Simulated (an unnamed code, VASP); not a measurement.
One calculation of Al2Cu, two programs

File INCAR:

```
ALGO     = Fast           # electronic algorithm
EDIFF    = 1E-7           # SCF threshold, eV
ENCUT    = 520            # plane-wave cutoff, eV
GGA      = PS             # functional
ISIF     = 2              # what is computed and relaxed
ISMEAR   = 0              # smearing method
LASPH    = True           # aspherical terms in the spheres
LCHARG   = True           # write CHGCAR
LELF     = True           # ELF
LREAL    = False          # projectors in reciprocal space
LVHAR    = True         
LWAVE    = False          # write WAVECAR
NBANDS   = 46             # bands
NELM     = 60             # most SCF steps
PREC     = Accurate       # precision mode
SIGMA    = 0.15           # smearing width, eV
```

KPOINTS

```
k-points
0
Gamma
  8 8 8
```

The input POSCAR:

```
Al2Cu
1.0
    0.0000000000      0.0000000000      5.7260273110
   -4.0492631027      4.0492631027      0.0000000000
   -4.0492631027     -4.0492631027      0.0000000000
Al Cu
8 4
Direct
    0.2500000000      0.7500000000      0.2500000000
    0.7500000000      0.2500000000      0.2500000000
    0.2500000000      0.2500000000      0.7500000000
    0.7500000000      0.7500000000      0.7500000000
    0.2500000000      0.2500000000      0.2500000000
    0.7500000000      0.7500000000      0.2500000000
    0.2500000000      0.7500000000      0.7500000000
    0.7500000000      0.2500000000      0.7500000000
    0.0314354072      0.5000000000      0.0000000000
    0.5000000000      0.0000000000      0.0000000000
    0.0000000000      0.0000000000      0.5000000000
    0.5000000000      0.5000000000      0.5000000000
```

Input for the unnamed code:

```yaml
crystal:
  lattice:
    - [0.0, 0.0, 5.726027311]
    - [-4.0492631027, 4.0492631027, 0.0]
    - [-4.0492631027, -4.0492631027, 0.0]
  atoms:
    - { symbol: Al, position: [0.25, 0.75, 0.25] }
    - { symbol: Al, position: [0.75, 0.25, 0.25] }
    - { symbol: Al, position: [0.25, 0.25, 0.75] }
    - { symbol: Al, position: [0.75, 0.75, 0.75] }
    - { symbol: Al, position: [0.25, 0.25, 0.25] }
    - { symbol: Al, position: [0.75, 0.75, 0.25] }
    - { symbol: Al, position: [0.25, 0.75, 0.75] }
    - { symbol: Al, position: [0.75, 0.25, 0.75] }
    - { symbol: Cu, position: [0.0314354072, 0.5, 0.0] }
    - { symbol: Cu, position: [0.5, 0.0, 0.0] }
    - { symbol: Cu, position: [0.0, 0.0, 0.5] }
    - { symbol: Cu, position: [0.5, 0.5, 0.5] }
basis:
  ecutwfc: 420
kpoints:
  mp_grid: { grid: [8, 8, 8] }
hamiltonian:
  xc: pbesol
scf:
  occupations: { method: gaussian, width: 0.15 }
output:
  forces: true
  stress: true
  eigenvalues: true
```

Alike in both runs: task single point; functional PBEsol; k mesh 8 × 8 × 8; occupations gaussian, width 0.15 eV; no spin polarisation.

```csv
,VASP,unnamed code
version,VASP 6.6.1,unnamed code
potentials or method,"VASP PAW PBE potentials, release 64 (Al, Cu)","scalar-relativistic, plane waves, PAW"
plane-wave cutoff (eV),520,420
valence electrons in the cell,68,100
```

|  | VASP | unnamed code | unnamed code less VASP |
| --- | --- | --- | --- |
| gap on the k mesh at the Fermi level (eV) | none | none | - |
| pressure (GPa) | 0.6 | 0.3 | -0.26 |
| traceless stress, the component that is largest in VASP (GPa) | -0.23 | -0.23 | +0.002 |
| rms of the force components (eV/Å) | 0.294 | 0.294 | +0.0004 |

VASP's potentials were made for PBE, not for PBEsol. Atom by atom the forces differ by 0.002 eV/Å (rms over components). A gap of «none» marks a metal or a gap that the smearing closes. VASP's potentials hold 68 valence electrons a cell and the unnamed code's 100, so a difference there can come from the potentials and not from the codes.

Run times:

- unnamed code: 23 s of wall time on 1 thread of an AMD EPYC 9R45 (Zen 5), started by `dft run input.yaml --threads 1 --pin off --max-ram 2560MiB --backend cpu --events-out ev --progress --plain --runs-dir out`.

Each time is that of a single run on a shared host, so it is rough. A run may also have computed things that aren't shown. The unnamed code was a development build. These times show the scale of the cost.
